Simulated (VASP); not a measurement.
# GaN (Fm-3m) in VASP: a series of runs

Aim: see how the results for GaN move with the level of theory and the settings. Levels: PBE-based screened hybrid with 75 % exact exchange, HSE06. Tasks: single point.

Program: VASP 6.6.1. These are calculated values, not measurements. Logs are shortened: lines on timing, memory, paths and dates and some standing lists are left out, and cuts for length are marked.

## (1) The cell of the first run

Symmetry: Fm-3m, No. 225, cubic system. Conventional cell: a = 4.217 Å, b = 4.217 Å, c = 4.217 Å, α = 90.00°, β = 90.00°, γ = 90.00°. Ga (site symmetry m-3m) has 6 N at 2.11 Å within 2.8 Å. Within 2.8 Å of N (site symmetry m-3m) lie 6 Ga at 2.11 Å.

## (2) Single point, PBE-based screened hybrid with 75 % exact exchange

The input, POSCAR:

```
GaN
1.0
    0.0000000000      2.1085153689      2.1085153689
    2.1085153689      0.0000000000      2.1085153689
    2.1085153689      2.1085153689      0.0000000000
Ga N
1 1
Direct
    0.5000000000      0.5000000000      0.5000000000
    0.0000000000      0.0000000000      0.0000000000
```

The input, INCAR.step1:

```
SYSTEM = GaN
PREC = Accurate ; ENCUT = 640
EDIFF = 1E-5 ; ISMEAR = 0
SIGMA = 0.01 ; LREAL = .False.
LASPH = .True. ; NELM = 120
ALGO = Normal ; ISIF = 2
LWAVE = .True. ; LCHARG = .False.
GGA = PE ; NBANDS = 16
GGA_COMPAT = .False. ; KPAR = 8
```

The input, INCAR.step2:

```
SYSTEM = GaN
PREC = Accurate ; ENCUT = 640
EDIFF = 1E-6 ; ISMEAR = 0
SIGMA = 0.01 ; LREAL = .False.
LASPH = .True. ; NELM = 120
ALGO = Normal ; ISIF = 2
LWAVE = .False. ; LCHARG = .False.
GGA = PE ; LHFCALC = .True.
AEXX = 0.75 ; HFSCREEN = 0.1
PRECFOCK = Normal ; ISTART = 1
NBANDS = 16 ; GGA_COMPAT = .False.
KPAR = 8
```

The input, KPOINTS:

```
Automatic mesh
0
Gamma
  6 6 6
  0 0 0
```

Potentials or basis: VASP PAW PBE potentials, release 64 (Ga_d, N).

Launch:

```sh
cat potpaw_PBE.64/Ga_d/POTCAR potpaw_PBE.64/N/POTCAR > POTCAR
cp INCAR.step1 INCAR
mpirun -np 8 vasp_std > vasp.out
cp INCAR.step2 INCAR
mpirun -np 8 vasp_std > vasp.out
```

OUTCAR:

```text
SYSTEM = GaN
   PREC = Accurate
   ENCUT = 640
   EDIFF = 1E-6
   ISMEAR = 0
   LREAL = .False.
   LASPH = .True.
   NELM = 120
   ISIF = 2
   GGA = PE
   LHFCALC = .True.
   AEXX = 0.75
   HFSCREEN = 0.1
   PRECFOCK = Normal
   ISTART = 1

 ion  position               nearest neighbor table
   1  0.500  0.500  0.500-   2 2.11   2 2.11   2 2.11   2 2.11   2 2.11   2 2.11
   2  0.000  0.000  0.000-   1 2.11   1 2.11   1 2.11   1 2.11   1 2.11   1 2.11

  LATTYP: Found a face centered cubic cell.
 ALAT       =     4.2170307378

  Lattice vectors:

 A1 = (   0.0000000000,   2.1085153689,   2.1085153689)
 A2 = (   2.1085153689,   0.0000000000,   2.1085153689)
 A3 = (   2.1085153689,   2.1085153689,   0.0000000000)

Analysis of symmetry for initial positions (statically):
=====================================================================
 Subroutine PRICEL returns:
 Original cell was already a primitive cell.

 Routine SETGRP: Setting up the symmetry group for a
 face centered cubic supercell.

 Subroutine GETGRP returns: Found 48 space group operations
 (whereof 48 operations were pure point group operations)
 out of a pool of 48 trial point group operations.

The static configuration has the point symmetry O_h .

Analysis of symmetry for dynamics (positions and initial velocities):
=====================================================================
 Subroutine PRICEL returns:
 Original cell was already a primitive cell.

 Routine SETGRP: Setting up the symmetry group for a
 face centered cubic supercell.

 Subroutine GETGRP returns: Found 48 space group operations
 (whereof 48 operations were pure point group operations)
 out of a pool of 48 trial point group operations.

The dynamic configuration has the point symmetry O_h .

 Subroutine INISYM returns: Found 48 space group operations
 (whereof 48 operations are pure point group operations),
 and found     1 'primitive' translations

----------------------------------------------------------------------------------------

                                     Primitive cell

  volume of cell :      18.7482

  direct lattice vectors                    reciprocal lattice vectors
     0.000000000  2.108515369  2.108515369    -0.237133676  0.237133676  0.237133676
     2.108515369  0.000000000  2.108515369     0.237133676 -0.237133676  0.237133676
     2.108515369  2.108515369  0.000000000     0.237133676  0.237133676 -0.237133676

  length of vectors
     2.981891031  2.981891031  2.981891031     0.410727575  0.410727575  0.410727575

  position of ions in fractional coordinates (direct lattice)
     0.500000000  0.500000000  0.500000000
     0.000000000  0.000000000  0.000000000

  ion indices of the primitive-cell ions
   primitive index   ion index
                 1           1
                 2           2

----------------------------------------------------------------------------------------

 KPOINTS: Automatic mesh

Automatic generation of k-mesh.
 Grid dimensions read from file:
 generate k-points for:    6    6    6

 Generating k-lattice:

  Cartesian coordinates                     Fractional coordinates (reciprocal lattice)
    -0.039522279  0.039522279  0.039522279     0.166666667  0.000000000  0.000000000
     0.039522279 -0.039522279  0.039522279     0.000000000  0.166666667  0.000000000
     0.039522279  0.039522279 -0.039522279     0.000000000  0.000000000  0.166666667

  Length of vectors
     0.068454596  0.068454596  0.068454596

  Shift w.r.t. Gamma in fractional coordinates (k-lattice)
     0.000000000  0.000000000  0.000000000

 Subroutine IBZKPT returns following result:
 ===========================================

 Found     16 irreducible k-points:

 Following reciprocal coordinates:
            Coordinates               Weight
  0.000000  0.000000  0.000000      1.000000
  0.166667  0.000000  0.000000      8.000000
  0.333333  0.000000  0.000000      8.000000
  0.500000  0.000000  0.000000      4.000000
  0.166667  0.166667  0.000000      6.000000
  0.333333  0.166667  0.000000     24.000000
[... 8 lines left out ...]
 -0.333333  0.333333  0.166667     24.000000
 -0.333333  0.500000  0.166667     12.000000
   k-points           NKPTS =     16   k-points in BZ     NKDIM =    216   number of bands    NBANDS=     16
   number of dos      NEDOS =    301   number of ions     NIONS =      2
   total plane-waves  NPLWV =  21952
   dimension x,y,z NGX =    28 NGY =   28 NGZ =   28
   dimension x,y,z NGXF=    56 NGYF=   56 NGZF=   56
   ions per type =               1   1
   NGX,Y,Z   is equivalent  to a cutoff of  15.61, 15.61, 15.61 a.u.
   NGXF,Y,Z  is equivalent  to a cutoff of  31.22, 31.22, 31.22 a.u.
 SYSTEM =  GaN
   PREC   = accura    normal or accurate (medium, high low for compatibility)
   ISTART =      1    job   : 0-new  1-cont  2-samecut
   ICHARG =      0    charge: 1-file 2-atom 10-const
   ISPIN  =      1    spin polarized calculation?
   LNONCOLLINEAR =      F non collinear calculations
   LSORBIT =      F    spin-orbit coupling
   LASPH  =      T    aspherical Exc in radial PAW
   ENCUT  =  640.0 eV  47.04 Ry    6.86 a.u.   6.15  6.15  6.15*2*pi/ulx,y,z
   NELM   =    120;   NELMIN=  2; NELMDL=  0     # of ELM steps
   EDIFF  = 0.1E-05   stopping-criterion for ELM
   LREAL  =      F    real-space projection
   EDIFFG = 0.1E-04   stopping-criterion for IOM
   NSW    =      0    number of steps for IOM
   IBRION =     -1    ionic relax: 0-MD 1-quasi-New 2-CG
   NFREE  =      0    steps in history (QN), initial steepest desc. (CG)
   ISIF   =      2    stress and relaxation
   ISYM   =      3    0-nonsym 1-usesym 2-fastsym
   POTIM  = 0.5000    time-step for ionic-motion
   TEBEG  =    0.0;   TEEND  =   0.0 temperature during run
   PSTRESS=    0.0 pullay stress
   NELECT =      18.0000    total number of electrons
   NUPDOWN=      -1.0000    fix difference up-down
   EMIN   =  10.00;   EMAX   =-10.00  energy-range for DOS
   EFERMI =   0.00;   METHOD = LEGACY
   ISMEAR =     0;   SIGMA  =   0.01  broadening in eV -4-tet -1-fermi 0-gaus
   EFERMI_NEDOS =   21; number of points for ismear=-14 and -15
   IALGO  =     38    algorithm
   IMIX   =      1    mixing-type and parameters
     AMIX     =   0.40;   BMIX     =  1.00
     AMIX_MAG =   1.60;   BMIX_MAG =  1.00
  volume/ion in A,a.u.               =       9.37        63.26
  Fermi-wavevector in a.u.,A,eV,Ry     =   1.615024  3.051952 35.488097  2.608302
  Thomas-Fermi vector in A             =   2.709838
   LORBIT       =      0    0 simple, 1 ext, 2 COOP (PROOUT), +10 PAW based schemes
   GGA     = PE    functional components
   LHFCALC =     T    Hartree Fock is set to
   PRECFOCK=normal    Normal, Fast or Accurate (Low or Medium for compatibility)
   ENCUT4O =  -1.0   cutoff for four orbital integrals eV
   NKREDX  =     1    reduce k-point grid by
   NKREDY  =     1    reduce k-point grid by
   NKREDZ  =     1    reduce k-point grid by
   AEXX    =    0.7500 exact exchange contribution
   HFSCREEN=    0.1000 screening length (either q_TF or 0.3 A-1)
   HFSCREENC=   0.1000 screening length for correlation (either q_TF or 0.3 A-1)
   ENCUTFOCK=  -1.0 apply spherical cutoff to Coloumb kernel
   IVDW    =     0    specifies the selected vdW correction
   LEPSILON=     F    determine dielectric tensor
   LRPA    =     F    only Hartree local field effects (RPA)
 non-spin polarized calculation
 Gauss-broadening in eV      SIGMA  =   0.01
  energy-cutoff  :      640.00
  volume of cell :       18.75
 maximum number of plane-waves:       701
 NGX is ok and might be reduce to    28

 number of electron      17.9999998 magnetization

 Free energy of the ion-electron system (eV)
  ---------------------------------------------------
  ext. energy  EPLUGINS =         0.00000000
  ---------------------------------------------------
  free energy    TOTEN  =       -20.98186269 eV

  energy without entropy =      -20.98186269  energy(sigma->0) =      -20.98186269

 E-fermi :   5.0184     XC(G=0):  -5.2386

 val. band max:        4.9266313527   @ k =  -0.1667   0.1667   0.0000
 cond. band min:      10.9328976891   @ k =   0.5000   0.5000   0.0000
 fundamental gap:      6.0062663364
 Fermi energy:         5.0184241041

 k-point     1 :       0.0000    0.0000    0.0000
  band No.  band energies     occupation
      1     -17.2835      2.00000
      2     -16.0057      2.00000
      3     -16.0056      2.00000
      4     -15.9318      2.00000
      5     -15.9318      2.00000
      6     -15.9318      2.00000
[... 8 lines left out ...]
     15      28.4869      0.00000
     16      28.4869      0.00000

 k-point     2 :       0.1667    0.0000    0.0000
  band No.  band energies     occupation
      1     -16.6535      2.00000
      2     -16.0506      2.00000
      3     -16.0506      2.00000
      4     -15.9362      2.00000
      5     -15.8933      2.00000
      6     -15.8933      2.00000
[... 8 lines left out ...]
     15      27.7243      0.00000
     16      27.7243      0.00000

 k-point     3 :       0.3333    0.0000    0.0000
  band No.  band energies     occupation
      1     -16.1506      2.00000
      2     -16.1506      2.00000
      3     -16.0382      2.00000
      4     -15.8048      2.00000
      5     -15.8048      2.00000
      6     -14.9088      2.00000
[... 8 lines left out ...]
     15      31.0326      0.00000
     16      31.0326      0.00000

 k-point     4 :       0.5000    0.0000    0.0000
  band No.  band energies     occupation
      1     -16.2009      2.00000
      2     -16.2009      2.00000
      3     -16.0481      2.00000
      4     -15.7594      2.00000
      5     -15.7594      2.00000
      6     -13.6597      2.00000
[... 8 lines left out ...]
     15      35.3063      0.00000
     16      35.3063      0.00000
[... 172 lines left out ...]
 k-point    14 :       0.5000    0.3333    0.1667
  band No.  band energies     occupation
      1     -16.7933      2.00000
      2     -16.0638      2.00000
      3     -15.9807      2.00000
      4     -15.8335      2.00000
      5     -15.7600      2.00000
      6     -12.8959      2.00000
[... 8 lines left out ...]
     15      33.9696      0.00000
     16      36.3874      0.00000

 k-point    15 :      -0.3333    0.3333    0.1667
  band No.  band energies     occupation
      1     -16.8376      2.00000
      2     -16.1005      2.00000
      3     -15.9309      2.00000
      4     -15.8872      2.00000
      5     -15.7224      2.00000
      6     -11.7405      2.00000
[... 8 lines left out ...]
     15      30.8999      0.00000
     16      38.0746      0.00000

 k-point    16 :      -0.3333    0.5000    0.1667
  band No.  band energies     occupation
      1     -17.0686      2.00000
      2     -16.0206      2.00000
      3     -16.0004      2.00000
      4     -15.8084      2.00000
      5     -15.6902      2.00000
      6     -10.9732      2.00000
[... 8 lines left out ...]
     15      33.8058      0.00000
     16      40.2306      0.00000

------------------------ aborting loop because EDIFF is reached ----------------------------------------

  FORCE on cell =-STRESS in cart. coord.  units (eV):
  Direction    XX          YY          ZZ          XY          YZ          ZX
  --------------------------------------------------------------------------------------
  -------------------------------------------------------------------------------------
  Total       -2.0770444     -2.0770444     -2.0770444      0.0000000      0.0000000     -0.0000000
  in kB     -177.4990585   -177.4990585   -177.4990585      0.0000000      0.0000000     -0.0000000
  external PRESSURE =    -177.4990585 kB  Pullay stress =       0.0000000 kB

 VOLUME and BASIS-vectors are now :
 -----------------------------------------------------------------------------
  energy-cutoff  :      640.00
  volume of cell :       18.75
      direct lattice vectors                 reciprocal lattice vectors
     0.000000000  2.108515369  2.108515369    -0.237133676  0.237133676  0.237133676
     2.108515369  0.000000000  2.108515369     0.237133676 -0.237133676  0.237133676
     2.108515369  2.108515369  0.000000000     0.237133676  0.237133676 -0.237133676

 POSITION                                       TOTAL-FORCE (eV/Angst)
 -----------------------------------------------------------------------------------
      2.10852      2.10852      2.10852        -0.000000     -0.000000      0.000000
      0.00000      0.00000      0.00000         0.000000      0.000000     -0.000000
 -----------------------------------------------------------------------------------
    total drift:                               -0.000008     -0.000012     -0.000011

  FREE ENERGIE OF THE ION-ELECTRON SYSTEM (eV)
  ---------------------------------------------------
  free  energy   TOTEN  =       -20.9818626924 eV

  energy  without entropy=      -20.9818626924  energy(sigma->0) =      -20.98186269
```

Wall time 6.4 min (8 MPI ranks of Intel Xeon Platinum 8488C (Sapphire Rapids), shared host); peak memory 0.25 GiB.

Results:

- Free energy: -20.9819 eV
- Pressure: -17.7 GPa
- Band gap on the k mesh: 6.01 eV (least direct gap 8.31 eV)

Caveat: the k points lie up to 0.43 Å⁻¹ apart; the PAW data sets were made with another functional, which shifts forces and pressure a little.

## (3) Single point, HSE06

POSCAR is that of step 2.

The input, INCAR.step1:

```
SYSTEM = GaN
PREC = Accurate
ENCUT = 520
EDIFF = 1E-5
ISMEAR = 0
SIGMA = 0.01
LREAL = .FALSE.
LASPH = .TRUE.
NELM = 80
ALGO = Normal
ISIF = 2
LWAVE = .TRUE.
LCHARG = .FALSE.
GGA = PE
ISYM = 0
NBANDS = 16
KPAR = 2
```

The input, INCAR.step2:

```
SYSTEM = GaN
PREC = Accurate
ENCUT = 520
EDIFF = 1E-7
ISMEAR = 0
SIGMA = 0.01
LREAL = .FALSE.
LASPH = .TRUE.
NELM = 80
ALGO = Normal
ISIF = 2
LWAVE = .FALSE.
LCHARG = .FALSE.
GGA = PE
LHFCALC = .TRUE.
HFSCREEN = 0.2079
PRECFOCK = Normal
ISTART = 1
ISYM = 0
NBANDS = 16
KPAR = 2
```

The input, KPOINTS:

```
Automatic mesh
0
G
  6 6 6
  0 0 0
```

Potentials or basis: VASP PAW PBE potentials, release 64 (Ga_d, N).

Launch:

```sh
cat potpaw_PBE.64/Ga_d/POTCAR potpaw_PBE.64/N/POTCAR > POTCAR
cp INCAR.step1 INCAR
mpirun -np 2 vasp_std > vasp.out
cp INCAR.step2 INCAR
mpirun -np 2 vasp_std > vasp.out
```

It took 2.1 h on 2 MPI ranks of Intel Xeon Platinum 8259CL at 2.50GHz (Skylake/Cascade Lake), shared host; peak memory 0.27 GiB.

It converged, with:

```yaml
Free_energy: -13.7799 eV
Pressure: -0.5 GPa
Band_gap_on_the_k_mesh: 1.89 eV (least direct gap 4.16 eV)
```

Levels at points of the mesh, in eV from the valence-band top:
```tsv
k point	band 6	band 7	band 8	band 9	band 10	band 11	band 12	band 13
(0.00, 0.00, 0.00)	-16.23	-0.53	-0.53	-0.53	3.62	16.17	16.17	16.17
(0.50, 0.00, 0.00)	-15.68	-8.98	-0.22	-0.22	5.97	10.64	10.64	11.61
(0.00, 0.50, 0.00)	-15.68	-8.98	-0.22	-0.22	5.97	10.64	10.64	11.61
(0.00, 0.00, 0.50)	-15.68	-8.98	-0.22	-0.22	5.97	10.64	10.64	11.61
(0.50, 0.50, 0.50)	-15.68	-8.98	-0.22	-0.22	5.97	10.64	10.64	11.61
(0.50, 0.50, 0.00)	-12.63	-7.78	-3.31	-3.31	1.89	8.94	14.05	16.75
(0.00, 0.50, 0.50)	-12.63	-7.78	-3.31	-3.31	1.89	8.94	14.05	16.75
(0.50, 0.00, 0.50)	-12.63	-7.78	-3.31	-3.31	1.89	8.94	14.05	16.75
```

Caveat: the k points lie up to 0.43 Å⁻¹ apart; the PAW data sets were made with another functional, which shifts forces and pressure a little. A k mesh can miss the band edges.
